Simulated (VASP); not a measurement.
# HfC2 (I4/mmm) in VASP: single point with PBEsol

Aim: the single point of HfC2 with PBEsol.

All numbers are computed with VASP 6.6.1; they aren't measurements. Logs are shortened: lines on timing, memory, paths and dates and some standing lists are left out, and cuts for length are marked.

## (1) The cell of the first run

Symmetry: I4/mmm, No. 139, tetragonal system. The conventional cell has a = 3.315 Å, b = 3.315 Å, c = 5.846 Å, α = 90.00°, β = 90.00°, γ = 90.00°. Hf (site symmetry 4/mmm) has 10 C at 2.25 to 2.44 Å within 3.0 Å. Within 1.8 Å of C (site symmetry 4mm) lie 1 C at 1.34 Å.

## (2) Single point, PBEsol

POSCAR

```
HfC2
1.0
   -1.6572996128      1.6572996128      2.9227822611
    1.6572996128     -1.6572996128      2.9227822611
    1.6572996128      1.6572996128     -2.9227822611
Hf C
1 2
Direct
    0.0000000000      0.0000000000      0.0000000000
    0.3854926807      0.3854926807      0.0000000000
    0.6145073193      0.6145073193      0.0000000000
```

INCAR.step1

```
SYSTEM = HfC2
ALGO = Normal
EDIFF = 1E-7
ENCUT = 520
GGA = PS
ISIF = 2
ISMEAR = 0
LASPH = .True.
LCHARG = .True.
LMAXMIX = 4
LREAL = .False.
LWAVE = .False.
NBANDS = 16
NELM = 100
PREC = Accurate
SIGMA = 0.05
```

KPOINTS.step1

```
k-points
0
Gamma
  12 12 12
  0 0 0
```

INCAR.step2

```
SYSTEM = HfC2
ALGO = Normal
EDIFF = 1E-7
ENCUT = 520
GGA = PS
ICHARG = 11
ISIF = 2
ISMEAR = -5
LASPH = .True.
LCHARG = .False.
LMAXMIX = 4
LORBIT = 11
LREAL = .False.
LWAVE = .False.
NBANDS = 16
NEDOS = 2001
NELM = 100
PREC = Accurate
SIGMA = 0.05
```

KPOINTS.step2

```
k-points
0
Gamma
  18 18 18
  0 0 0
```

Potentials or basis: VASP PAW PBE potentials, release 64 (Hf_pv, C).

Started as:

```
cat potpaw_PBE.64/Hf_pv/POTCAR potpaw_PBE.64/C/POTCAR > POTCAR
cp INCAR.step1 INCAR
cp KPOINTS.step1 KPOINTS
mpirun -np 1 vasp_std > vasp.out
cp INCAR.step2 INCAR
cp KPOINTS.step2 KPOINTS
mpirun -np 1 vasp_std > vasp.out
```

OUTCAR:

```text
SYSTEM = HfC2
   EDIFF = 1E-7
   ENCUT = 520
   GGA = PS
   ICHARG = 11
   ISIF = 2
   ISMEAR = -5
   LASPH = .True.
   LORBIT = 11
   LREAL = .False.
   NELM = 100
   PREC = Accurate

 ion  position               nearest neighbor table
   1  0.000  0.000  0.000-   2 2.25   3 2.25   3 2.44   2 2.44   3 2.44   3 2.44   3 2.44   2 2.44
                             2 2.44   2 2.44
   2  0.385  0.385  0.000-   3 1.34   1 2.25   1 2.44   1 2.44   1 2.44   1 2.44
   3  0.615  0.615  0.000-   2 1.34   1 2.25   1 2.44   1 2.44   1 2.44   1 2.44

  LATTYP: Found a body centered tetragonal cell.
 ALAT       =     3.3145992256
 C/A-ratio  =     1.7635810921

  Lattice vectors:

 A1 = (  -1.6572996128,   1.6572996128,   2.9227822611)
 A2 = (   1.6572996128,  -1.6572996128,   2.9227822611)
 A3 = (   1.6572996128,   1.6572996128,  -2.9227822611)

Analysis of symmetry for initial positions (statically):
=====================================================================
 Subroutine PRICEL returns:
 Original cell was already a primitive cell.

 Routine SETGRP: Setting up the symmetry group for a
 body centered tetragonal supercell.

 Subroutine GETGRP returns: Found 16 space group operations
 (whereof 16 operations were pure point group operations)
 out of a pool of 16 trial point group operations.

The static configuration has the point symmetry D_4h.

Analysis of symmetry for dynamics (positions and initial velocities):
=====================================================================
 Subroutine PRICEL returns:
 Original cell was already a primitive cell.

 Routine SETGRP: Setting up the symmetry group for a
 body centered tetragonal supercell.

 Subroutine GETGRP returns: Found 16 space group operations
 (whereof 16 operations were pure point group operations)
 out of a pool of 16 trial point group operations.

The dynamic configuration has the point symmetry D_4h.

 Subroutine INISYM returns: Found 16 space group operations
 (whereof 16 operations are pure point group operations),
 and found     1 'primitive' translations

----------------------------------------------------------------------------------------

                                     Primitive cell

  volume of cell :      32.1113

  direct lattice vectors                    reciprocal lattice vectors
    -1.657299613  1.657299613  2.922782261     0.000000000  0.301695599  0.171069876
     1.657299613 -1.657299613  2.922782261     0.301695599  0.000000000  0.171069876
[... 92 lines left out ...]
   NSW    =      0    number of steps for IOM
   IBRION =     -1    ionic relax: 0-MD 1-quasi-New 2-CG
   NFREE  =      0    steps in history (QN), initial steepest desc. (CG)
   ISIF   =      2    stress and relaxation
   ISYM   =      2    0-nonsym 1-usesym 2-fastsym
   POTIM  = 0.5000    time-step for ionic-motion
   TEBEG  =    0.0;   TEEND  =   0.0 temperature during run
   PSTRESS=    0.0 pullay stress
   NELECT =      18.0000    total number of electrons
   NUPDOWN=      -1.0000    fix difference up-down
   EMIN   =  10.00;   EMAX   =-10.00  energy-range for DOS
   EFERMI =   0.00;   METHOD = LEGACY
   ISMEAR =    -5;   SIGMA  =   0.05  broadening in eV -4-tet -1-fermi 0-gaus
   EFERMI_NEDOS =   21; number of points for ismear=-14 and -15
   IALGO  =     38    algorithm
   IMIX   =      4    mixing-type and parameters
     AMIX     =   0.40;   BMIX     =  1.00
     AMIX_MAG =   1.60;   BMIX_MAG =  1.00
  volume/ion in A,a.u.               =      10.70        72.23
  Fermi-wavevector in a.u.,A,eV,Ry     =   1.349831  2.550811 24.790421  1.822045
  Thomas-Fermi vector in A             =   2.477386
   LORBIT       =     11    0 simple, 1 ext, 2 COOP (PROOUT), +10 PAW based schemes
   GGA     = PS    functional components
   LHFCALC =     F    Hartree Fock is set to
   AEXX    =    0.0000 exact exchange contribution
   IVDW    =     0    specifies the selected vdW correction
   LEPSILON=     F    determine dielectric tensor
   LRPA    =     F    only Hartree local field effects (RPA)
 non-spin polarized calculation
 Fermi weights with tetrahedron method with Bloechl corrections
  energy-cutoff  :      520.00
  volume of cell :       32.11
 maximum number of plane-waves:       890

 number of electron      17.9999999 magnetization

 Free energy of the ion-electron system (eV)
  ---------------------------------------------------
  ext. energy  EPLUGINS =         0.00000000
  ---------------------------------------------------
  free energy    TOTEN  =       -29.91224572 eV

  energy without entropy =      -29.91224572  energy(sigma->0) =      -29.91224572

 E-fermi :   7.1777     XC(G=0): -12.3880

 val. band max:        7.2753347853   @ k =   0.3333   0.0000   0.0000
 cond. band min:       7.0328055718   @ k =  -0.1667   0.2222   0.1667
 fundamental gap:     -0.2425292136
 Fermi energy:         7.1776948155

 k-point     1 :       0.0000    0.0000    0.0000
  band No.  band energies     occupation
      1     -23.9932      2.00000
      2     -23.9932      2.00000
      3     -23.8224      2.00000
      4      -9.9980      2.00000
      5      -0.4594      2.00000
      6       2.3301      2.00000
[... 433 lines left out ...]
      3     -23.8484      2.00000
      4      -9.3671      2.00000
      5      -0.9234      2.00000
      6       1.6794      2.00000
[... 8 lines left out ...]
     15      14.8572      0.00000
     16      17.3038      0.00000

 [... further k-points ...]
[... 5 lines left out ...]
  --------------------------------------------------------------------------------------
  -------------------------------------------------------------------------------------
  Total       -0.1269767     -0.1269767     -0.2753719      0.0000000     -0.0000000      0.0000000
  in kB       -6.3354283     -6.3354283    -13.7395239      0.0000000     -0.0000000      0.0000000
  external PRESSURE =      -8.8034602 kB  Pullay stress =       0.0000000 kB

 VOLUME and BASIS-vectors are now :
 -----------------------------------------------------------------------------
  energy-cutoff  :      520.00
  volume of cell :       32.11
      direct lattice vectors                 reciprocal lattice vectors
    -1.657299613  1.657299613  2.922782261     0.000000000  0.301695599  0.171069876
     1.657299613 -1.657299613  2.922782261     0.301695599  0.000000000  0.171069876
     1.657299613  1.657299613 -2.922782261     0.301695599  0.301695599  0.000000000

 POSITION                                       TOTAL-FORCE (eV/Angst)
 -----------------------------------------------------------------------------------
      0.00000      0.00000      0.00000         0.000000      0.000000     -0.000000
      0.00000      0.00000      2.25342        -0.000000     -0.000000     -0.173215
      0.00000      0.00000      3.59214         0.000000      0.000000      0.173215
 -----------------------------------------------------------------------------------
    total drift:                               -0.000000      0.000000     -0.000000

  FREE ENERGIE OF THE ION-ELECTRON SYSTEM (eV)
  ---------------------------------------------------
  free  energy   TOTEN  =       -29.9122457203 eV

  energy  without entropy=      -29.9122457203  energy(sigma->0) =      -29.91224572

 total charge

# of ion       s       p       d       tot
------------------------------------------
    1        0.270   6.513   1.703   8.486
    2        0.901   1.605   0.000   2.506
    3        0.901   1.605   0.000   2.506
--------------------------------------------------
tot          2.072   9.724   1.703  13.499
```

OUTCAR.step1:

```text
SYSTEM = HfC2
   EDIFF = 1E-7
   ENCUT = 520
   GGA = PS
   ISIF = 2
   ISMEAR = 0
[... 683 lines left out ...]
      0.00000      0.00000      0.00000        -0.000000     -0.000000      0.000000
      0.00000      0.00000      2.25342         0.000000      0.000000     -0.111743
      0.00000      0.00000      3.59214        -0.000000     -0.000000      0.111743
 -----------------------------------------------------------------------------------
    total drift:                               -0.000000     -0.000000     -0.000000

  FREE ENERGIE OF THE ION-ELECTRON SYSTEM (eV)
  ---------------------------------------------------
  free  energy   TOTEN  =       -29.9091543331 eV

  energy  without entropy=      -29.9079171086  energy(sigma->0) =      -29.90853572
```

Run time: 94 s. Hardware: 1 thread of AMD EPYC 9R45 (Zen 5), shared host; peak memory 0.33 GiB.

What came out:

```yaml
Valence_electrons_inside_the_program's_atomic_spheres: Hf 8.49; C 2.51
```

Levels at points of the mesh, in eV from the Fermi level:
```csv
k point,band 6,band 7,band 8,band 9,band 10,band 11,band 12,band 13
"(0.00, 0.00, 0.00)",-4.85,-3.35,-3.35,-2.18,-2.18,-1.40,2.10,2.22
"(0.50, 0.00, 0.00)",-6.81,-6.07,-4.28,1.58,2.11,2.35,2.71,3.40
"(0.50, 0.50, 0.00)",-6.34,-5.26,-5.13,-4.39,1.00,4.24,5.02,5.41
"(0.50, 0.50, 0.50)",-4.52,-4.52,-3.21,-2.71,2.76,2.95,2.95,3.33
```

Caveat: the PAW data sets were made with another functional, which shifts forces and pressure a little; spin-orbit coupling is left out, which moves the levels of the heavy elements.
